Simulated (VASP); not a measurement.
# KSn15S16 (a cell with a defect) in VASP: electric field gradients with PBE

Aim: the electric field gradients of KSn15S16 (a cell with a defect) with PBE.

All numbers are computed with VASP 6.6.1; they aren't measurements. Logs are shortened: lines on timing, memory, paths and dates and some standing lists are left out, and cuts for length are marked.

## Step 1: The cell of the first run

The cell holds a defect, 32 atoms: a = 11.392 Å, b = 7.914 Å, c = 9.066 Å, α = 90.00°, β = 90.00°, γ = 90.00°.

## Step 2: Electric field gradients, PBE

INCAR

```
SYSTEM = KSn15S16
PREC = Accurate
ENCUT = 520
EDIFF = 1E-8
ISMEAR = -1
SIGMA = 0.01
LREAL = Auto
LASPH = .TRUE.
NELM = 100
ALGO = Normal
ISIF = 2
LWAVE = .FALSE.
LCHARG = .FALSE.
GGA = PE
LEFG = .TRUE.
NELECT = 316.0
NBANDS = 180
```

KPOINTS

```
regular mesh
0
G
  2 3 2
  0 0 0
```

POSCAR

```
KSn15S16
1.0
   11.3920185100      0.0000000000      0.0000000000
    0.0000000000      7.9137104200      0.0000000000
    0.0000000000      0.0000000000      9.0656213800
K Sn S
1 15 16
Direct
    0.6216327500      0.1250000000      0.1847699200
    0.6216327500      0.1250000000      0.6847699200
    0.6216327500      0.6250000000      0.1847699200
    0.6216327500      0.6250000000      0.6847699200
    0.3783672500      0.3750000000      0.3152300800
    0.3783672500      0.3750000000      0.8152300800
    0.3783672500      0.8750000000      0.3152300800
    0.3783672500      0.8750000000      0.8152300800
    0.8783672500      0.3750000000      0.4347699200
    0.8783672500      0.3750000000      0.9347699200
    0.8783672500      0.8750000000      0.4347699200
    0.8783672500      0.8750000000      0.9347699200
    0.1216327500      0.1250000000      0.0652300800
    0.1216327500      0.1250000000      0.5652300800
    0.1216327500      0.6250000000      0.0652300800
    0.1216327500      0.6250000000      0.5652300800
    0.3474974600      0.1250000000      0.0052984000
    0.3474974600      0.1250000000      0.5052984000
    0.3474974600      0.6250000000      0.0052984000
    0.3474974600      0.6250000000      0.5052984000
    0.6525025400      0.3750000000      0.4947016000
    0.6525025400      0.3750000000      0.9947016000
    0.6525025400      0.8750000000      0.4947016000
    0.6525025400      0.8750000000      0.9947016000
    0.1525025400      0.3750000000      0.2552984000
    0.1525025400      0.3750000000      0.7552984000
    0.1525025400      0.8750000000      0.2552984000
    0.1525025400      0.8750000000      0.7552984000
    0.8474974600      0.1250000000      0.2447016000
    0.8474974600      0.1250000000      0.7447016000
    0.8474974600      0.6250000000      0.2447016000
    0.8474974600      0.6250000000      0.7447016000
```

Potentials or basis: VASP PAW PBE potentials, release 64 (K_sv, Sn_d, S).

Run with:

```sh
cat potpaw_PBE.64/K_sv/POTCAR potpaw_PBE.64/Sn_d/POTCAR potpaw_PBE.64/S/POTCAR > POTCAR
mpirun -np 1 vasp_std > vasp.out
```

OUTCAR:

```text
SYSTEM = KSn15S16
   PREC = Accurate
   ENCUT = 520
   EDIFF = 1E-8
   ISMEAR = -1
   LREAL = Auto
   LASPH = .TRUE.
   NELM = 100
   ISIF = 2
   GGA = PE
   NELECT = 316.0

 ion  position               nearest neighbor table
   1  0.622  0.125  0.185-  29 2.63  24 2.65  22 2.65   7 3.60   5 3.60
   2  0.622  0.125  0.685-  30 2.63  23 2.65  21 2.65   8 3.60   6 3.60
   3  0.622  0.625  0.185-  31 2.63  24 2.65  22 2.65   7 3.60   5 3.60
   4  0.622  0.625  0.685-  32 2.63  23 2.65  21 2.65   8 3.60   6 3.60
   5  0.378  0.375  0.315-  25 2.63  20 2.65  18 2.65   3 3.60   1 3.60
   6  0.378  0.375  0.815-  26 2.63  19 2.65  17 2.65   4 3.60   2 3.60
[... 8 lines left out ...]
  15  0.122  0.625  0.065-  19 2.63  25 2.65  27 2.65  12 3.60  10 3.60
  16  0.122  0.625  0.565-  20 2.63  26 2.65  28 2.65  11 3.60   9 3.60
  17  0.347  0.125  0.005-  13 2.63   8 2.65   6 2.65
  18  0.347  0.125  0.505-  14 2.63   7 2.65   5 2.65
  19  0.347  0.625  0.005-  15 2.63   8 2.65   6 2.65
  20  0.347  0.625  0.505-  16 2.63   7 2.65   5 2.65
  21  0.653  0.375  0.495-   9 2.63   4 2.65   2 2.65
  22  0.653  0.375  0.995-  10 2.63   3 2.65   1 2.65
[... 8 lines left out ...]
  31  0.847  0.625  0.245-   3 2.63   9 2.65  11 2.65
  32  0.847  0.625  0.745-   4 2.63  10 2.65  12 2.65

  LATTYP: Found a simple orthorhombic cell.
 ALAT       =     7.9137104200
 B/A-ratio  =     1.1455588970
 C/A-ratio  =     1.4395293618

  Lattice vectors:

 A1 = (   0.0000000000,   7.9137104200,   0.0000000000)
 A2 = (   0.0000000000,   0.0000000000,   9.0656213800)
 A3 = (  11.3920185100,   0.0000000000,   0.0000000000)

Analysis of symmetry for initial positions (statically):
=====================================================================
 Subroutine PRICEL returns:
 Original cell was already a primitive cell.

 Routine SETGRP: Setting up the symmetry group for a
 simple orthorhombic supercell.

 Subroutine GETGRP returns: Found  2 space group operations
 (whereof  1 operations were pure point group operations)
 out of a pool of  8 trial point group operations.

The static configuration has the point symmetry C_1 .
 The point group associated with its full space group is C_1h.

Analysis of symmetry for dynamics (positions and initial velocities):
=====================================================================
 Subroutine PRICEL returns:
 Original cell was already a primitive cell.

 Routine SETGRP: Setting up the symmetry group for a
 simple orthorhombic supercell.

 Subroutine GETGRP returns: Found  2 space group operations
 (whereof  1 operations were pure point group operations)
 out of a pool of  8 trial point group operations.

The dynamic configuration has the point symmetry C_1 .
 The point group associated with its full space group is C_1h.

 Subroutine INISYM returns: Found  2 space group operations
 (whereof  1 operations are pure point group operations),
 and found     1 'primitive' translations

----------------------------------------------------------------------------------------

                                     Primitive cell

  volume of cell :     817.2942

  direct lattice vectors                    reciprocal lattice vectors
    11.392018510  0.000000000  0.000000000     0.087780756  0.000000000  0.000000000
     0.000000000  7.913710420  0.000000000     0.000000000  0.126362976  0.000000000
     0.000000000  0.000000000  9.065621380     0.000000000  0.000000000  0.110306835

  length of vectors
    11.392018510  7.913710420  9.065621380     0.087780756  0.126362976  0.110306835

  position of ions in fractional coordinates (direct lattice)
     0.621632750  0.125000000  0.184769920
     0.621632750  0.125000000  0.684769920
     0.621632750  0.625000000  0.184769920
     0.621632750  0.625000000  0.684769920
[... 119 lines left out ...]
   LREAL  =      T    real-space projection
   EDIFFG = 0.1E-06   stopping-criterion for IOM
   NSW    =      0    number of steps for IOM
   IBRION =     -1    ionic relax: 0-MD 1-quasi-New 2-CG
   NFREE  =      0    steps in history (QN), initial steepest desc. (CG)
   ISIF   =      2    stress and relaxation
   ISYM   =      2    0-nonsym 1-usesym 2-fastsym
   POTIM  = 0.5000    time-step for ionic-motion
   TEBEG  =    0.0;   TEEND  =   0.0 temperature during run
   PSTRESS=    0.0 pullay stress
   NELECT =     316.0000    total number of electrons
   NUPDOWN=      -1.0000    fix difference up-down
   EMIN   =  10.00;   EMAX   =-10.00  energy-range for DOS
   EFERMI =   0.00;   METHOD = LEGACY
   ISMEAR =    -1;   SIGMA  =   0.01  broadening in eV -4-tet -1-fermi 0-gaus
   EFERMI_NEDOS =   21; number of points for ismear=-14 and -15
   IALGO  =     38    algorithm
   IMIX   =      4    mixing-type and parameters
     AMIX     =   0.40;   BMIX     =  1.00
     AMIX_MAG =   1.60;   BMIX_MAG =  1.00
  volume/ion in A,a.u.               =      25.54       172.36
  Fermi-wavevector in a.u.,A,eV,Ry     =   1.192645  2.253772 19.352943  1.422401
  Thomas-Fermi vector in A             =   2.328678
   LORBIT       =      0    0 simple, 1 ext, 2 COOP (PROOUT), +10 PAW based schemes
   GGA     = PE    functional components
   LHFCALC =     F    Hartree Fock is set to
   AEXX    =    0.0000 exact exchange contribution
   IVDW    =     0    specifies the selected vdW correction
   LEPSILON=     F    determine dielectric tensor
   LRPA    =     F    only Hartree local field effects (RPA)
 non-spin polarized calculation
  energy-cutoff  :      520.00
  volume of cell :      817.29
 maximum number of plane-waves:     22038
 NGX is ok and might be reduce to    90

 number of electron     316.0000028 magnetization

 Free energy of the ion-electron system (eV)
  ---------------------------------------------------
  ext. energy  EPLUGINS =         0.00000000
  ---------------------------------------------------
  free energy    TOTEN  =      -133.30463144 eV

  energy without entropy =     -133.30463144  energy(sigma->0) =     -133.30463144

 E-fermi :   5.5772     XC(G=0):  -9.5220

 val. band max:        5.3290038990   @ k =   0.5000   0.0000   0.0000
 cond. band min:       6.2486266886   @ k =   0.0000   0.3333   0.0000
 fundamental gap:      0.9196227895
 Fermi energy:         5.5771641422

 k-point     1 :       0.0000    0.0000    0.0000
  band No.  band energies     occupation
      1     -23.5084      2.00000
      2     -16.0958      2.00000
      3     -16.0893      2.00000
      4     -16.0722      2.00000
      5     -16.0602      2.00000
      6     -16.0433      2.00000
[... 1373 lines left out ...]
    169       7.8951      0.00000
    170       7.9084      0.00000
 [bands above 170 left out]

------------------------ aborting loop because EDIFF is reached ----------------------------------------

  FORCE on cell =-STRESS in cart. coord.  units (eV):
  Direction    XX          YY          ZZ          XY          YZ          ZX
  --------------------------------------------------------------------------------------
  -------------------------------------------------------------------------------------
  Total       19.7901391     21.4277388     16.2013315      0.0000000      0.0000000     -0.0530543
  in kB       38.7954699     42.0057276     31.7601742      0.0000000      0.0000000     -0.1040047
  external PRESSURE =      37.5204573 kB  Pullay stress =       0.0000000 kB

 VOLUME and BASIS-vectors are now :
 -----------------------------------------------------------------------------
  energy-cutoff  :      520.00
  volume of cell :      817.29
      direct lattice vectors                 reciprocal lattice vectors
    11.392018510  0.000000000  0.000000000     0.087780756  0.000000000  0.000000000
     0.000000000  7.913710420  0.000000000     0.000000000  0.126362976  0.000000000
     0.000000000  0.000000000  9.065621380     0.000000000  0.000000000  0.110306835

 POSITION                                       TOTAL-FORCE (eV/Angst)
 -----------------------------------------------------------------------------------
      7.08165      0.98921      1.67505        -1.864647      0.000000      1.614150
      7.08165      0.98921      6.20786        -0.065468      0.000000      0.305796
      7.08165      4.94607      1.67505         0.067226      0.000000     -0.642073
      7.08165      4.94607      6.20786        -0.167580      0.000000      0.587442
      4.31037      2.96764      2.85776        -0.002757      0.173794     -0.113367
      4.31037      2.96764      7.39057         0.344450     -0.007519     -0.064101
[... 24 lines left out ...]
      9.65471      4.94607      2.21837         0.145965      0.000000     -0.089260
      9.65471      4.94607      6.75118         0.242881      0.000000     -0.317508
 -----------------------------------------------------------------------------------
    total drift:                                0.006543      0.000000      0.013420

  FREE ENERGIE OF THE ION-ELECTRON SYSTEM (eV)
  ---------------------------------------------------
  free  energy   TOTEN  =      -133.3046314423 eV

  energy  without entropy=     -133.3046314423  energy(sigma->0) =     -133.30463144

 Electric field gradients (V/A^2)
---------------------------------------------------------------------
 ion       V_xx      V_yy      V_zz      V_xy      V_xz      V_yz
---------------------------------------------------------------------
   1       7.279    -9.256     1.977    -0.000   -12.338     0.000
   2     -60.344    35.620    24.724     0.000    91.084    -0.000
   3     -19.453    26.512    -7.059    -0.000   113.605     0.000
   4     -70.868    37.579    33.289     0.000    82.790    -0.000
   5     -68.196    43.655    24.541     5.570    91.172    -3.044
   6     -54.684    38.846    15.838    -0.046    87.109     1.125
[... 24 lines left out ...]
  31     -11.275    17.474    -6.199    -0.000    29.405    -0.000
  32      -5.062    17.157   -12.095    -0.000    39.843     0.000
---------------------------------------------------------------------

 Electric field gradients after diagonalization (V/A^2)
 (convention: |V_zz| > |V_xx| > |V_yy|)
----------------------------------------------------------------------
 ion       V_xx      V_yy      V_zz     asymmetry (V_yy - V_xx)/ V_zz
----------------------------------------------------------------------
   1      -9.256    -7.991    17.247       0.073
   2      82.716    35.620  -118.336       0.398
   3     100.518    26.512  -127.030       0.583
   4      79.018    37.579  -116.597       0.355
   5      80.461    43.891  -124.352       0.294
   6      74.575    38.826  -113.401       0.315
[... 24 lines left out ...]
  31      20.778    17.474   -38.252       0.086
  32      31.419    17.157   -48.577       0.294
----------------------------------------------------------------------

           NMR quadrupolar parameters

 Cq : quadrupolar parameter    Cq=e*Q*V_zz/h
 eta: asymmetry parameters     (V_yy - V_xx)/ V_zz
 Q  : nuclear electric quadrupole moment in mb (millibarn)
----------------------------------------------------------------------
 ion       Cq(MHz)       eta       Q (mb)
----------------------------------------------------------------------
   1       0.042       0.073       1.000
   2      -0.286       0.398       1.000
   3      -0.307       0.583       1.000
   4      -0.282       0.355       1.000
   5      -0.301       0.294       1.000
   6      -0.274       0.315       1.000
[... 24 lines left out ...]
  31      -0.092       0.086       1.000
  32      -0.117       0.294       1.000
----------------------------------------------------------------------
```

Run time: 31 min. Hardware: 1 thread of AMD EPYC 9R45 (Zen 5), shared host; peak memory 1.2 GiB.

What came out:

* Free energy: -133.3046 eV
* Largest force: 2.466 eV/Å
* Largest electric field gradient by atom: K +17.2; Sn -118.3, -127.0, -116.6, -124.4, -113.4, -121.8, -136.5, -114.2, -111.8, -115.6, -111.6 (each value once); S -49.9, -43.8, -42.7, -49.0, -39.7, -105.6, -43.5, -43.1, -113.9, -42.4, -38.3, -48.6 (each value once) V/Å²

Forces on the atoms (eV/Å):
```
K   -1.865  0.000  1.614
Sn  -0.065  0.000  0.306
Sn   0.067  0.000 -0.642
Sn  -0.168  0.000  0.587
Sn  -0.003  0.174 -0.113
Sn   0.344 -0.008 -0.064
Sn  -0.003 -0.174 -0.113
Sn   0.344  0.008 -0.064
Sn   0.136 -0.347 -0.176
Sn  -0.425  0.041  0.287
Sn   0.136  0.347 -0.176
Sn  -0.425 -0.041  0.287
Sn  -0.431  0.000 -0.101
Sn  -0.272  0.000 -0.143
Sn  -0.233  0.000 -0.157
Sn  -0.341  0.000 -0.152
S    0.234  0.000  0.158
S    0.109  0.000  0.210
S    0.091  0.000  0.165
S    0.214  0.000 -0.013
S   -0.078 -0.097 -0.165
S    0.288  1.328 -1.053
S   -0.078  0.097 -0.165
S    0.288 -1.328 -1.053
S   -0.009  0.033  0.211
S   -0.132  0.006  0.149
S   -0.009 -0.033  0.211
S   -0.132 -0.006  0.149
S    1.875  0.000  0.615
S    0.152  0.000 -0.190
S    0.146  0.000 -0.089
S    0.243  0.000 -0.318
```

Levels at points of the mesh, in eV from the Fermi level:
| k point | band 156 | band 157 | band 158 | band 159 | band 160 | band 161 |
| --- | --- | --- | --- | --- | --- | --- |
| (0.00, 0.00, 0.00) | -0.64 | -0.44 | -0.25 | 0.94 | 1.05 | 1.14 |
| (0.50, 0.00, 0.00) | -0.74 | -0.47 | -0.25 | 1.08 | 1.31 | 1.35 |
| (0.00, 0.00, 0.50) | -0.59 | -0.52 | -0.43 | 1.15 | 1.15 | 1.22 |
| (0.50, 0.00, 0.50) | -0.93 | -0.80 | -0.69 | 1.55 | 1.72 | 1.78 |

Electric field gradients, principal values (V/Å²):
| atom | least | middle | greatest (by size) |
| --- | --- | --- | --- |
| 1 K | -7.991 | -9.256 | 17.247 |
| 2 Sn | 35.620 | 82.716 | -118.336 |
| 3 Sn | 26.512 | 100.518 | -127.030 |
| 4 Sn | 37.579 | 79.018 | -116.597 |
| 5 Sn | 43.891 | 80.461 | -124.352 |
| 6 Sn | 38.826 | 74.575 | -113.401 |
| 7 Sn | 43.891 | 80.461 | -124.352 |
| 8 Sn | 38.826 | 74.575 | -113.401 |
| 9 Sn | 26.943 | 94.886 | -121.830 |
| 10 Sn | 57.558 | 78.924 | -136.482 |
| 11 Sn | 26.943 | 94.886 | -121.830 |
| 12 Sn | 57.558 | 78.924 | -136.482 |
| 13 Sn | 39.758 | 74.421 | -114.179 |
| 14 Sn | 33.930 | 77.848 | -111.779 |
| 15 Sn | 37.588 | 77.964 | -115.553 |
| 16 Sn | 34.139 | 77.435 | -111.574 |
| 17 S | 24.176 | 25.748 | -49.924 |
| 18 S | 20.391 | 23.385 | -43.775 |
| 19 S | 20.723 | 22.002 | -42.725 |
| 20 S | 22.028 | 26.964 | -48.993 |
| 21 S | 13.834 | 25.845 | -39.679 |
| 22 S | 26.742 | 78.829 | -105.570 |
| 23 S | 13.834 | 25.845 | -39.679 |
| 24 S | 26.742 | 78.829 | -105.570 |
| 25 S | 19.151 | 24.365 | -43.516 |
| 26 S | 21.022 | 22.106 | -43.128 |
| 27 S | 19.151 | 24.365 | -43.516 |
| 28 S | 21.022 | 22.106 | -43.128 |
| 29 S | 41.654 | 72.227 | -113.881 |
| 30 S | 16.563 | 25.823 | -42.385 |
| 31 S | 17.474 | 20.778 | -38.252 |
| 32 S | 17.157 | 31.419 | -48.577 |

Caveat: the cell carries a net charge on a neutralising background, which shifts energy and pressure; the cell is charged against a uniform background, so pressure and absolute levels hang on convention; without QUAD_EFG the Cq values of the log hold for a quadrupole moment of 1 mb, not for the nuclei; spin-orbit coupling is left out, which moves the levels of the heavy elements.
